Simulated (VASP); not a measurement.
Ag: single point with PBE

Crystal: Ag.

```
CELL_PARAMETERS angstrom
0.00000 3.06635 3.06635
3.06635 0.00000 3.06635
3.06635 3.06635 0.00000
ATOMIC_POSITIONS crystal
Ag 0.00000 0.00000 0.00000
Ag 0.25000 0.25000 0.25000
```

This isn't the form of Ag at room conditions, which is fcc.

* Program: VASP 6.6.1
* Task: single point
* Functional: PBE
* Potentials or basis: VASP PAW PBE potentials, release 64 (Ag)
* Cutoff: 520 eV
* k mesh: 11 × 11 × 11
* Occupations: fermi-dirac, width 0.05 eV
* Spin: no spin polarisation
* Dipole correction: no
* Further INCAR settings: ALGO = Normal; EDIFF = 1e-07; NBANDS = 18

| Property | Result |
| --- | --- |
| Pressure | 1.3 GPa |
| Band gap on the k mesh | zero (bands 11 and 12 overlap by 0.64 eV) |

Levels at points of the mesh, in eV from the Fermi level:
| k point | band 9 | band 10 | band 11 | band 12 | band 13 | band 14 |
| --- | --- | --- | --- | --- | --- | --- |
| (0.00, 0.00, 0.00) | -3.29 | -2.69 | -2.69 | 8.69 | 8.69 | 8.69 |

It took 38 s on 1 thread of Intel Xeon 8259CL, on a shared host, peak memory 0.2 GiB.
